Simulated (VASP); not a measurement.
# MgC2 (P-3m1) in VASP: further runs

The runs below take MgC2 through single point, with PBE.

Program: VASP 6.6.1. These are calculated values, not measurements. Logs are shortened: lines on timing, memory, paths and dates and some standing lists are left out, and cuts for length are marked.

### Step 1. The cell of the first run

Symmetry: P-3m1, No. 164, trigonal system. The conventional cell has a = 2.640 Å, b = 2.640 Å, c = 4.091 Å, α = 90.00°, β = 90.00°, γ = 120.00°. Within 3.1 Å of Mg (site symmetry -3m) lie 12 C at 2.36 to 2.76 Å and 6 Mg at 2.64 Å. Within 2.1 Å of C (site symmetry 3m) lie 3 C at 1.60 Å.

### Step 2. Single point, PBE

File INCAR:

```
  ALGO = Normal
  EDIFF = 1E-6
  ENCUT = 600
  GGA = PE
  GGA_COMPAT = False
  ISIF = 2
  ISMEAR = 1
  LASPH = True
  LCHARG = True
  LELF = True
  LREAL = False
  LVHAR = True
  LWAVE = False
  NBANDS = 12
  NELM = 120
  PREC = Accurate
  SIGMA = 0.02
```

File KPOINTS:

```
k-points
0
Gamma
  7 7 4
```

File POSCAR:

```
MgC2
1.0
    2.6400604908      0.0000000000      0.0000000000
   -1.3200302454      2.2863594526      0.0000000000
    0.0000000000      0.0000000000      4.0912006025
Mg C
1 2
Direct
    0.0000000000      0.0000000000      0.0000000000
    0.3333333333      0.6666666667      0.4388793092
    0.6666666667      0.3333333333      0.5611206908
```

Potentials or basis: VASP PAW PBE potentials, release 64 (Mg, C).

Started as:

```console
> cat potpaw_PBE.64/Mg/POTCAR potpaw_PBE.64/C/POTCAR > POTCAR
> mpirun -np 1 vasp_std > vasp.out
```

OUTCAR:

```text
EDIFF = 1E-6
   ENCUT = 600
   GGA = PE
   ISIF = 2
   ISMEAR = 1
   LASPH = True
   LREAL = False
   NELM = 120
   PREC = Accurate

 ion  position               nearest neighbor table
   1  0.000  0.000  0.000-   2 2.36   3 2.36   3 2.36   2 2.36   3 2.36   2 2.36   3 2.76   2 2.76
                             3 2.76   2 2.76   3 2.76   2 2.76
   2  0.333  0.667  0.439-   3 1.60   3 1.60   3 1.60   1 2.36   1 2.36   1 2.36   1 2.76   1 2.76
                             1 2.76
   3  0.667  0.333  0.561-   2 1.60   2 1.60   2 1.60   1 2.36   1 2.36   1 2.36   1 2.76   1 2.76
                             1 2.76

  LATTYP: Found a hexagonal cell.
 ALAT       =     2.6400604908
 C/A-ratio  =     1.5496616902

  Lattice vectors:

 A1 = (   2.6400604908,   0.0000000000,   0.0000000000)
 A2 = (  -1.3200302454,   2.2863594526,   0.0000000000)
 A3 = (   0.0000000000,   0.0000000000,   4.0912006025)

Analysis of symmetry for initial positions (statically):
=====================================================================
 Subroutine PRICEL returns:
 Original cell was already a primitive cell.

 Routine SETGRP: Setting up the symmetry group for a
 hexagonal supercell.

 Subroutine GETGRP returns: Found 12 space group operations
 (whereof 12 operations were pure point group operations)
 out of a pool of 24 trial point group operations.

The static configuration has the point symmetry D_3d.

Analysis of symmetry for dynamics (positions and initial velocities):
=====================================================================
 Subroutine PRICEL returns:
 Original cell was already a primitive cell.

 Routine SETGRP: Setting up the symmetry group for a
 hexagonal supercell.

 Subroutine GETGRP returns: Found 12 space group operations
 (whereof 12 operations were pure point group operations)
 out of a pool of 24 trial point group operations.

The dynamic configuration has the point symmetry D_3d.

 Subroutine INISYM returns: Found 12 space group operations
 (whereof 12 operations are pure point group operations),
 and found     1 'primitive' translations

----------------------------------------------------------------------------------------

                                     Primitive cell

  volume of cell :      24.6950

  direct lattice vectors                    reciprocal lattice vectors
     2.640060491  0.000000000  0.000000000     0.378779200  0.218688273  0.000000000
    -1.320030245  2.286359453  0.000000000     0.000000000  0.437376546  0.000000000
     0.000000000  0.000000000  4.091200602     0.000000000  0.000000000  0.244427027

[... 99 lines left out ...]
   EFERMI =   0.00;   METHOD = LEGACY
   ISMEAR =     1;   SIGMA  =   0.02  broadening in eV -4-tet -1-fermi 0-gaus
   EFERMI_NEDOS =   21; number of points for ismear=-14 and -15
   IALGO  =     38    algorithm
   IMIX   =      4    mixing-type and parameters
     AMIX     =   0.40;   BMIX     =  1.00
     AMIX_MAG =   1.60;   BMIX_MAG =  1.00
  volume/ion in A,a.u.               =       8.23        55.55
  Fermi-wavevector in a.u.,A,eV,Ry     =   1.211170  2.288779 19.958832  1.466933
  Thomas-Fermi vector in A             =   2.346694
   LORBIT       =      0    0 simple, 1 ext, 2 COOP (PROOUT), +10 PAW based schemes
   GGA     = PE    functional components
   LHFCALC =     F    Hartree Fock is set to
   AEXX    =    0.0000 exact exchange contribution
   IVDW    =     0    specifies the selected vdW correction
   LEPSILON=     F    determine dielectric tensor
   LRPA    =     F    only Hartree local field effects (RPA)
 non-spin polarized calculation
 Methfessel and Paxton  Order N= 1 SIGMA  =   0.02
  energy-cutoff  :      600.00
  volume of cell :       24.70
 maximum number of plane-waves:       832
 NGX is ok and might be reduce to    24

 number of electron      10.0000000 magnetization

 number of electron       9.9999999 magnetization

 Free energy of the ion-electron system (eV)
  ---------------------------------------------------
  ext. energy  EPLUGINS =         0.00000000
  ---------------------------------------------------
  free energy    TOTEN  =       -18.07712380 eV

  energy without entropy =      -18.07712972  energy(sigma->0) =      -18.07712577

 E-fermi :   9.5169     XC(G=0): -11.7677

 val. band max:        9.5000662864   @ k =   0.0000   0.0000   0.5000
 cond. band min:       9.7673237540   @ k =   0.4286  -0.0000   0.0000
 fundamental gap:      0.2672574676
 Fermi energy:         9.5169039315

 k-point     1 :       0.0000    0.0000    0.0000
  band No.  band energies     occupation
      1     -10.8224      2.00000
      2      -0.3873      2.00000
      3       3.0623      2.00000
      4       5.6918      2.00000
      5       5.6918      2.00000
      6      13.6489      0.00000
      7      13.6489      0.00000
      8      15.0499      0.00000
      9      15.2710      0.00000
     10      22.2768      0.00000
     11      23.3956      0.00000
     12      25.2836      0.00000
[... 331 lines left out ...]
 k-point    24 :       0.4286   -0.0000    0.5000
  band No.  band energies     occupation
      1      -6.7333      2.00000
      2      -3.3081      2.00000
      3       1.5734      2.00000
      4       2.8600      2.00000
      5       5.5607      2.00000
      6      12.3409      0.00000
      7      13.4408      0.00000
      8      14.0606      0.00000
      9      16.9928      0.00000
     10      18.3407      0.00000
     11      20.5636      0.00000
     12      21.7205      0.00000

 [... further k-points ...]

------------------------ aborting loop because EDIFF is reached ----------------------------------------

  FORCE on cell =-STRESS in cart. coord.  units (eV):
  Direction    XX          YY          ZZ          XY          YZ          ZX
  --------------------------------------------------------------------------------------
  -------------------------------------------------------------------------------------
  Total        0.6050752      0.6050752      0.1952177      0.0000000     -0.0000000      0.0000000
  in kB       39.2564297     39.2564297     12.6654472      0.0000000     -0.0000000      0.0000000
  external PRESSURE =      30.3927689 kB  Pullay stress =       0.0000000 kB

 VOLUME and BASIS-vectors are now :
 -----------------------------------------------------------------------------
  energy-cutoff  :      600.00
  volume of cell :       24.70
      direct lattice vectors                 reciprocal lattice vectors
     2.640060491  0.000000000  0.000000000     0.378779200  0.218688273  0.000000000
    -1.320030245  2.286359453  0.000000000     0.000000000  0.437376546  0.000000000
     0.000000000  0.000000000  4.091200602     0.000000000  0.000000000  0.244427027

 POSITION                                       TOTAL-FORCE (eV/Angst)
 -----------------------------------------------------------------------------------
      0.00000      0.00000      0.00000        -0.000000      0.000000      0.000000
     -0.00000      1.52424      1.79554        -0.000000      0.000000     -0.090618
      1.32003      0.76212      2.29566         0.000000      0.000000      0.090618
 -----------------------------------------------------------------------------------
    total drift:                               -0.000000     -0.000000      0.000000

  FREE ENERGIE OF THE ION-ELECTRON SYSTEM (eV)
  ---------------------------------------------------
  free  energy   TOTEN  =       -18.0771238016 eV

  energy  without entropy=      -18.0771297178  energy(sigma->0) =      -18.07712577
```

stdout:

```text
POSCAR found type information on POSCAR MgC
 POSCAR found :  2 types and       3 ions
 scaLAPACK will be used
 LDA part: xc-table for (Slater+PW92), standard interpolation
 POSCAR, INCAR and KPOINTS ok, starting setup
 FFT: planning ... GRIDC
 FFT: planning ... GRID_SOFT
 FFT: planning ... GRID
 WAVECAR not read
 entering main loop
```

Wall time 8.6 s (1 thread of Intel Xeon 8481C, shared host); peak memory 0.16 GiB.

What came out:

- Free energy: -18.0771 eV
- Pressure: 3.0 GPa
- Largest force: 0.091 eV/Å
- Band gap on the k mesh: 0.27 eV (least direct gap 0.58 eV)

Forces on the atoms (eV/Å):
```
Mg   0.000  0.000  0.000
C    0.000  0.000 -0.091
C    0.000  0.000  0.091
```

Levels at points of the mesh, in eV from the valence-band top:
| k point | band 1 | band 2 | band 3 | band 4 | band 5 | band 6 | band 7 | band 8 | band 9 | band 10 |
| --- | --- | --- | --- | --- | --- | --- | --- | --- | --- | --- |
| (0.00, 0.00, 0.00) | -20.32 | -9.89 | -6.44 | -3.81 | -3.81 | 4.15 | 4.15 | 5.55 | 5.77 | 12.78 |
| (0.00, 0.00, 0.50) | -20.07 | -12.18 | -3.76 | -3.76 | 0.00 | 0.58 | 4.07 | 4.07 | 5.76 | 10.63 |

Caveat: the cell stands under pressure.

### Step 3. Single point, PBE

This run uses another cell than the first one, of 8.36 Å³/atom.

File INCAR:

```
SYSTEM = MgC2
PREC = Accurate ; ENCUT = 600
EDIFF = 1E-6 ; ISMEAR = 1
SIGMA = 0.02 ; LREAL = .False.
LASPH = .True. ; NELM = 120
ALGO = Normal ; ISIF = 2
LWAVE = .False. ; LCHARG = .False.
GGA = PE ; NBANDS = 12
GGA_COMPAT = .False.
```

File KPOINTS:

```
regular mesh
0
Gamma
  7 7 4
  0 0 0
```

File POSCAR:

```
MgC2
1.0
    2.6533943558      0.0000000000      0.0000000000
   -1.3266971779      2.2979069184      0.0000000000
    0.0000000000      0.0000000000      4.1118635823
Mg C
1 2
Direct
    0.0000000000      0.0000000000      0.0000000000
    0.3333333333      0.6666666667      0.4388793092
    0.6666666667      0.3333333333      0.5611206908
```

Potentials or basis: VASP PAW PBE potentials, release 64 (Mg, C).

Started as:

```console
> cat potpaw_PBE.64/Mg/POTCAR potpaw_PBE.64/C/POTCAR > POTCAR
> mpirun -np 1 vasp_std > vasp.out
```

It took 5.5 s on 1 thread of Intel Xeon 8481C, shared host; peak memory 0.16 GiB.

The run converged. Its results:

```yaml
Free_energy: -18.0809 eV
Pressure: -0.3 GPa
Largest_force: 0.048 eV/Å
Band_gap_on_the_k_mesh: 0.25 eV (least direct gap 0.56 eV)
```

Forces on the atoms (eV/Å):
```
Mg   0.000  0.000  0.000
C    0.000  0.000 -0.048
C    0.000  0.000  0.048
```

Stress tensor (GPa, compression positive):
```
 0.06  0.00  0.00
 0.00  0.06  0.00
 0.00  0.00 -0.90
```

Levels at points of the mesh, in eV from the valence-band top:
| k point | band 3 | band 4 | band 5 | band 6 | band 7 | band 8 |
| --- | --- | --- | --- | --- | --- | --- |
| (0.00, 0.00, 0.00) | -6.39 | -3.77 | -3.77 | 4.11 | 4.11 | 5.35 |
| (0.00, 0.00, 0.50) | -3.73 | -3.73 | 0.00 | 0.56 | 4.04 | 4.04 |

### Step 4. Single point, PBE

This run uses another cell than the first one, of 8.36 Å³/atom.

File INCAR:

```
PREC     = Accurate       # precision mode
ENCUT    = 600            # plane-wave cutoff, eV
EDIFF    = 1E-6           # SCF threshold, eV
ISMEAR   = 1              # smearing method
SIGMA    = 0.02           # smearing width, eV
LREAL    = F              # projectors in reciprocal space
LASPH    = T              # aspherical terms in the spheres
NELM     = 120            # most SCF steps
ALGO     = Normal         # electronic algorithm
ISIF     = 2              # what is computed and relaxed
LWAVE    = F              # write WAVECAR
LCHARG   = T              # write CHGCAR
GGA      = PE             # functional
LELF     = T              # ELF
LVHAR    = T            
NBANDS   = 12             # bands
GGA_COMPAT= F
```

File KPOINTS:

```
regular mesh
0
Gamma
  7 7 4
```

POSCAR is that of step 3.

Started as:

```console
> cat potpaw_PBE.64/Mg/POTCAR potpaw_PBE.64/C/POTCAR > POTCAR
> mpirun -np 1 vasp_std > vasp.out
```

Wall time 7.4 s (1 thread of Intel Xeon 8481C, shared host); peak memory 0.16 GiB.

The run converged. Its results:

| Property | Result |
| --- | --- |
| Free energy | -18.0809 eV |
| Pressure | -0.3 GPa |
| Largest force | 0.048 eV/Å |
| Band gap on the k mesh | 0.25 eV (least direct gap 0.56 eV) |

Forces on the atoms (eV/Å):
```
Mg   0.000  0.000  0.000
C    0.000  0.000 -0.048
C    0.000  0.000  0.048
```

Stress tensor (GPa, compression positive):
```
 0.06  0.00  0.00
 0.00  0.06  0.00
 0.00  0.00 -0.90
```

Levels at points of the mesh, in eV from the valence-band top:
| k point | band 1 | band 2 | band 3 | band 4 | band 5 | band 6 | band 7 | band 8 | band 9 | band 10 |
| --- | --- | --- | --- | --- | --- | --- | --- | --- | --- | --- |
| (0.00, 0.00, 0.00) | -20.15 | -9.77 | -6.39 | -3.77 | -3.77 | 4.11 | 4.11 | 5.35 | 5.68 | 12.61 |
| (0.00, 0.00, 0.50) | -19.90 | -12.04 | -3.73 | -3.73 | 0.00 | 0.56 | 4.04 | 4.04 | 5.55 | 10.49 |

A k mesh can miss the band edges.

### Step 5. Single point, PBE

This run uses another cell than the first one, of 8.36 Å³/atom.

File INCAR:

```
PREC = Accurate
ENCUT = 600
EDIFF = 1E-6
ISMEAR = 1
SIGMA = 0.02
LREAL = False
LASPH = True
NELM = 120
ALGO = Normal
ISIF = 2
LWAVE = False
LCHARG = False
GGA = PE
NBANDS = 12
GGA_COMPAT = False
```

File KPOINTS:

```
Automatic mesh
0
Gamma
  6 6 4
```

File POSCAR:

```
MgC2
1.0
    2.6529854749      0.0000000000      0.0000000000
   -1.3264927375      2.2975528172      0.0000000000
    0.0000000000      0.0000000000      4.1134687004
Mg C
1 2
Direct
    0.0000000000      0.0000000000      0.0000000000
    0.3333333333      0.6666666667      0.4388672716
    0.6666666667      0.3333333333      0.5611327284
```

Started as:

```console
> cat potpaw_PBE.64/Mg/POTCAR potpaw_PBE.64/C/POTCAR > POTCAR
> mpirun -np 1 vasp_std > vasp.out
```

Wall time 14 s (1 thread of Intel Xeon 8481C, shared host); peak memory 0.15 GiB.

It converged, with:

```
Free energy            : -18.0759 eV
Pressure               : -0.3 GPa
Largest force          : 0.033 eV/Å
Band gap on the k mesh : 0.43 eV (least direct gap 0.56 eV)
```

Forces in eV/Å, atoms in the order of the input:
```
Mg   0.000  0.000  0.000
C    0.000  0.000 -0.033
C    0.000  0.000  0.033
```

Stress tensor (GPa, compression positive):
```
 0.06  0.00  0.00
 0.00  0.06  0.00
 0.00  0.00 -0.90
```

Levels at points of the mesh, in eV from the valence-band top:
```
           k point  band 1  band 2  band 3  band 4  band 5  band 6  band 7  band 8  band 9  band 10
(0.00, 0.00, 0.00)  -20.14   -9.77   -6.38   -3.76   -3.76    4.12    4.12    5.37    5.69    12.61
(0.50, 0.00, 0.00)  -15.44  -13.82   -6.66   -5.79   -3.59    0.43    1.99    2.53    8.19     8.83
(0.00, 0.00, 0.50)  -19.90  -12.04   -3.71   -3.71    0.00    0.56    4.05    4.05    5.57    10.50
(0.50, 0.00, 0.50)  -15.32  -13.64   -7.14   -6.65   -4.66    2.74    4.29    4.42    7.45     8.51
```

Caveat: the k points lie up to 0.46 Å⁻¹ apart.

### Step 6. Overview

```csv
cell,k mesh,gap on the mesh (eV),pressure (GPa),largest force (eV/Å)
"a = 2.640, b = 2.640, c = 4.091 Å, angles 90.0, 90.0, 120.0°, 3 atoms",7 × 7 × 4,0.27,3.0,0.09
"a = 2.653, b = 2.653, c = 4.112 Å, angles 90.0, 90.0, 120.0°, 3 atoms",7 × 7 × 4,0.25,-0.3,0.05
"a = 2.653, b = 2.653, c = 4.113 Å, angles 90.0, 90.0, 120.0°, 3 atoms",6 × 6 × 4,0.43,-0.3,0.03
```

Alike in all rows: task single point; level PBE; potentials or basis VASP PAW PBE potentials, release 64 (Mg, C); no spin polarisation; cutoff (eV) 600; smearing methfessel-paxton 0.02 eV.

Caveats: some runs use coarse meshes; the cell stands under pressure (at least some runs).

Total energies depend on the potentials used, so only differences within one code and one set of settings carry meaning.
